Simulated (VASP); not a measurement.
Crystal: Mg2SO.

```xyz
4
Lattice="3.6272 0.0000 0.0000 -1.8136 3.1412 0.0000 0.0000 0.0000 5.9230" Properties=species:S:1:pos:R:3 pbc="T T T"
O     1.8136    1.0471   -0.0008
S     0.0000    2.0941    2.9415
Mg    1.8136    1.0471    3.9694
Mg    0.0000    2.0941    0.4937
```

Base run:

```yaml
Program: VASP 6.6.1
Functional: PBE
Potentials_or_basis: VASP PAW PBE potentials, release 64 (O, S, Mg)
Cutoff: 600 eV
k_mesh: 6 × 6 × 4
Occupations: gaussian, width 0.01 eV
Spin: no spin polarisation
```

Its results: band gap on the k mesh 1.58 eV; pressure 1.6 GPa; largest force 0.132 eV/Å.

**Question.** The run is repeated on the same cell with these changes: functional from PBE to PBEsol; k mesh from 6 × 6 × 4 to 12 × 12 × 4. What comes out?

**Answer.** Band gap on the k mesh 1.46 eV; pressure -0.2 GPa; largest force 0.102 eV/Å.

Several settings changed at once.

Caveats: the PAW data sets were made with another functional, which shifts forces and pressure a little (at least some runs).

A k mesh can miss the band edges.

Wall times with 4 atoms in the input: PBE single point, 26 s; PBEsol single point, 94 s. They ran on one MPI rank of Intel Xeon 8259CL. Launch command: `mpirun -np 1 vasp_std > vasp.out`. Each time covers all that its run computed. The hosts were shared with other jobs, which can slow a run.
